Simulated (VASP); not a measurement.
# Al2SiF2 in VASP: further runs, part 2 of 2

VASP 6.6.1.

## 3. Single point, PBE

This run uses another cell than the first one, of 12.77 Å³/atom.

Contents of INCAR:

```
SYSTEM = Al2SiF2
PREC     = Accurate       ! precision mode
ENCUT    = 600            ! plane-wave cutoff, eV
EDIFF    = 1E-6           ! SCF threshold, eV
ISMEAR   = 0              ! smearing method
SIGMA    = 0.15           ! smearing width, eV
LREAL    = .False.        ! projectors in reciprocal space
LASPH    = .True.         ! aspherical terms in the spheres
NELM     = 120            ! most SCF steps
ALGO     = Normal         ! electronic algorithm
ISIF     = 2              ! what is computed and relaxed
LWAVE    = .False.        ! write WAVECAR
LCHARG   = .True.         ! write CHGCAR
GGA      = PE             ! functional
LELF     = .True.         ! ELF
LVHAR    = .True.       
NBANDS   = 20             ! bands
GGA_COMPAT= .False.
```

Contents of KPOINTS:

```
Automatic mesh
0
Gamma
  4 4 2
  0 0 0
```

Contents of POSCAR:

```
Al2SiF2
1.0
    2.3157074816     -2.3170061407     -0.0222397646
    2.3157074816      2.3170061407     -0.0222397646
   -2.1729437101      0.0000000000      5.9726809787
Al Si F
2 1 2
Direct
    0.3662632175      0.3662632175      0.7389033574
    0.6337367825      0.6337367825      0.2610966426
    0.0000000000      0.0000000000      0.0000000000
    0.7503476575      0.2496523425      0.5000000000
    0.2496523425      0.7503476575      0.5000000000
```

Potentials or basis: VASP PAW PBE potentials, release 64 (Al, Si, F).

The run is started by

```bash
> cat potpaw_PBE.64/Al/POTCAR potpaw_PBE.64/Si/POTCAR potpaw_PBE.64/F/POTCAR > POTCAR
> mpirun -np 1 vasp_std > vasp.out
```

Run time: 22 s. Hardware: 1 thread of Intel Xeon Platinum 8259CL at 2.50GHz (Skylake/Cascade Lake), shared host; peak memory 0.19 GiB.

Results (log left out):

```
Free energy            : -23.0279 eV
Pressure               : 0.0 GPa
Largest force          : 0.058 eV/Å
Band gap on the k mesh : zero (bands 12 and 13 overlap by 2.03 eV)
```

Forces in eV/Å, atoms in the order of the input:
```
Al   0.033  0.000  0.047
Al  -0.033  0.000 -0.047
Si   0.000  0.000  0.000
F    0.000  0.040  0.000
F    0.000 -0.040  0.000
```

Stress tensor (GPa, compression positive):
```
-0.05  0.00 -0.39
 0.00  0.02  0.00
-0.39  0.00 -0.04
```

Levels at points of the mesh, in eV from the Fermi level:
```csv
k point,band 8,band 9,band 10,band 11,band 12,band 13,band 14,band 15,band 16,band 17
"(0.00, 0.00, 0.00)",-6.06,-6.05,-4.03,-0.51,0.67,0.67,3.00,3.96,4.17,5.80
"(0.50, 0.00, 0.00)",-7.85,-7.58,-6.65,-2.62,-1.82,2.97,3.37,4.29,4.79,6.39
"(0.50, 0.50, 0.00)",-5.58,-5.58,-4.38,-3.83,-3.45,-0.76,0.20,0.88,1.58,4.69
"(0.00, 0.00, 0.50)",-6.31,-6.06,-6.05,0.86,0.87,2.30,3.24,3.25,3.55,4.80
"(0.50, 0.00, 0.50)",-7.85,-7.54,-6.63,-2.66,-1.88,2.98,3.41,4.38,4.80,6.37
"(0.50, 0.50, 0.50)",-5.58,-5.58,-4.38,-3.83,-3.45,-0.76,0.20,0.87,1.58,4.68
```

Caveat: the k points lie up to 0.53 Å⁻¹ apart, too coarse for converged energies and pressures of a metal.

## 4. Single point, PBE

This run uses another cell than the first one, of 16.94 Å³/atom.

Contents of INCAR:

```
  PREC = Accurate
  ENCUT = 600
  EDIFF = 1E-6
  ISMEAR = 0
  SIGMA = 0.15
  LREAL = False
  LASPH = True
  NELM = 120
  ALGO = Normal
  ISIF = 2
  LWAVE = False
  LCHARG = False
  GGA = PE
  NBANDS = 20
  GGA_COMPAT = False
```

Contents of KPOINTS:

```
regular mesh
0
Gamma
  4 4 4
```

Contents of POSCAR:

```
Al2SiF2
1.0
   -2.0846405920      2.0846405920      4.8739732584
    2.0846405920     -2.0846405920      4.8739732584
    2.0846405920      2.0846405920     -4.8739732584
Al Si F
2 1 2
Direct
    0.7500000000      0.2500000000      0.5000000000
    0.2500000000      0.7500000000      0.5000000000
    0.0000000000      0.0000000000      0.0000000000
    0.5000000000      0.0000000000      0.5000000000
    0.0000000000      0.5000000000      0.5000000000
```

Potentials or basis: VASP PAW PBE potentials, release 64 (Al, Si, F).

The run is started by

```bash
> cat potpaw_PBE.64/Al/POTCAR potpaw_PBE.64/Si/POTCAR potpaw_PBE.64/F/POTCAR > POTCAR
> mpirun -np 1 vasp_std > vasp.out
```

OUTCAR:

```text
PREC = Accurate
   ENCUT = 600
   EDIFF = 1E-6
   ISMEAR = 0
   LREAL = False
   LASPH = True
   NELM = 120
   ISIF = 2
   GGA = PE

 ion  position               nearest neighbor table
   1  0.750  0.250  0.500-   4 2.44   5 2.44   2 2.95   2 2.95   2 2.95   2 2.95   3 3.21   3 3.21
                             3 3.21   3 3.21
   2  0.250  0.750  0.500-   4 2.44   5 2.44   1 2.95   1 2.95   1 2.95   1 2.95   3 3.21   3 3.21
                             3 3.21   3 3.21
   3  0.000  0.000  0.000-   4 2.08   5 2.08   5 2.08   4 2.08   1 3.21   2 3.21   1 3.21   2 3.21
                             1 3.21   1 3.21   2 3.21   2 3.21
   4  0.500  0.000  0.500-   3 2.08   3 2.08   1 2.44   2 2.44
[... 493 lines left out ...]
  Total       -0.0401690     -0.0401690      0.1279268      0.0000000     -0.0000000      0.0000000
  in kB       -0.7596201     -0.7596201      2.4191705      0.0000000     -0.0000000      0.0000000
  external PRESSURE =       0.2999768 kB  Pullay stress =       0.0000000 kB

 VOLUME and BASIS-vectors are now :
 -----------------------------------------------------------------------------
  energy-cutoff  :      600.00
  volume of cell :       84.72
      direct lattice vectors                 reciprocal lattice vectors
    -2.084640592  2.084640592  4.873973258     0.000000000  0.239849498  0.102585709
     2.084640592 -2.084640592  4.873973258     0.239849498  0.000000000  0.102585709
     2.084640592  2.084640592 -4.873973258     0.239849498  0.239849498  0.000000000

 POSITION                                       TOTAL-FORCE (eV/Angst)
 -----------------------------------------------------------------------------------
     -0.00000      2.08464      2.43699         0.000000      0.000000     -0.000000
      2.08464     -0.00000      2.43699         0.000000     -0.000000      0.000000
      0.00000      0.00000      0.00000        -0.000000     -0.000000     -0.000000
      0.00000      2.08464      0.00000        -0.000000     -0.000000     -0.000000
      2.08464      0.00000      0.00000        -0.000000     -0.000000     -0.000000
 -----------------------------------------------------------------------------------
    total drift:                               -0.000000      0.000000      0.000000

  FREE ENERGIE OF THE ION-ELECTRON SYSTEM (eV)
  ---------------------------------------------------
  free  energy   TOTEN  =       -20.2200250186 eV

  energy  without entropy=      -20.1995430727  energy(sigma->0) =      -20.20978405
```

OSZICAR:

```text
N       E                     dE             d eps       ncg     rms          rms(c)
DAV:   1     0.114328867415E+03    0.11433E+03   -0.11841E+04   520   0.114E+03
DAV:   2    -0.122626593545E+02   -0.12659E+03   -0.12135E+03   660   0.225E+02
DAV:   3    -0.211144650050E+02   -0.88518E+01   -0.87992E+01   672   0.601E+01
DAV:   4    -0.211886655468E+02   -0.74201E-01   -0.74163E-01   624   0.609E+00
DAV:   5    -0.211894770163E+02   -0.81147E-03   -0.81139E-03   664   0.637E-01    0.667E+00
DAV:   6    -0.202632918098E+02    0.92619E+00   -0.41002E+00   572   0.168E+01    0.306E+00
DAV:   7    -0.202302970454E+02    0.32995E-01   -0.33561E-01   560   0.456E+00    0.138E+00
DAV:   8    -0.202205660417E+02    0.97310E-02   -0.45848E-02   616   0.161E+00    0.383E-01
DAV:   9    -0.202198251631E+02    0.74088E-03   -0.90348E-03   656   0.712E-01    0.963E-02
DAV:  10    -0.202199294362E+02   -0.10427E-03   -0.57430E-04   584   0.193E-01    0.440E-02
DAV:  11    -0.202200226350E+02   -0.93199E-04   -0.20796E-04   584   0.950E-02    0.156E-02
DAV:  12    -0.202200228230E+02   -0.18799E-06   -0.15337E-05   648   0.314E-02    0.547E-03
DAV:  13    -0.202200251485E+02   -0.23256E-05   -0.39080E-06   588   0.112E-02    0.175E-03
DAV:  14    -0.202200250186E+02    0.12992E-06   -0.16494E-07   400   0.267E-03
   1 F= -.20220025E+02 E0= -.20209784E+02  d E =-.204819E-01
```

stdout:

```text
POSCAR found type information on POSCAR AlSiF
 POSCAR found :  3 types and       5 ions
 scaLAPACK will be used
 LDA part: xc-table for (Slater+PW92), standard interpolation
 POSCAR, INCAR and KPOINTS ok, starting setup
 FFT: planning ... GRIDC
 FFT: planning ... GRID_SOFT
 FFT: planning ... GRID
 WAVECAR not read
 entering main loop
```

Run time: 37 s. Hardware: 1 thread of Intel Xeon Platinum 8259CL at 2.50GHz (Skylake/Cascade Lake), shared host; peak memory 0.3 GiB.

What came out:

* Free energy: -20.2200 eV
* Pressure: 0.0 GPa
* Band gap on the k mesh: zero (bands 12 and 13 overlap by 1.02 eV)

Caveat: the k points lie up to 0.41 Å⁻¹ apart, too coarse for converged energies and pressures of a metal.

## 5. Overview

| cell | k mesh | gap on the mesh (eV) | pressure (GPa) | largest force (eV/Å) |
| --- | --- | --- | --- | --- |
| a = 6.353 Å, angles 150.1, 150.1, 42.8°, 5 atoms, atomic positions A | 4 × 4 × 4 | none | 0.0 | 0.02 |
| a = 3.276, b = 3.276, c = 6.356 Å, angles 104.4, 104.4, 90.0°, 5 atoms, atomic positions B | 4 × 4 × 2 | none | 0.0 | 0.06 |
| a = 5.696 Å, angles 137.1, 137.1, 62.3°, 5 atoms, atomic positions C | 4 × 4 × 4 | none | 0.0 | - |

Alike in all rows: task single point; level PBE; potentials or basis VASP PAW PBE potentials, release 64 (Al, Si, F); no spin polarisation; cutoff (eV) 600; smearing gaussian 0.15 eV.

Caveats: all runs use coarse meshes.

Absolute energies hang on the potentials; compare differences alone.
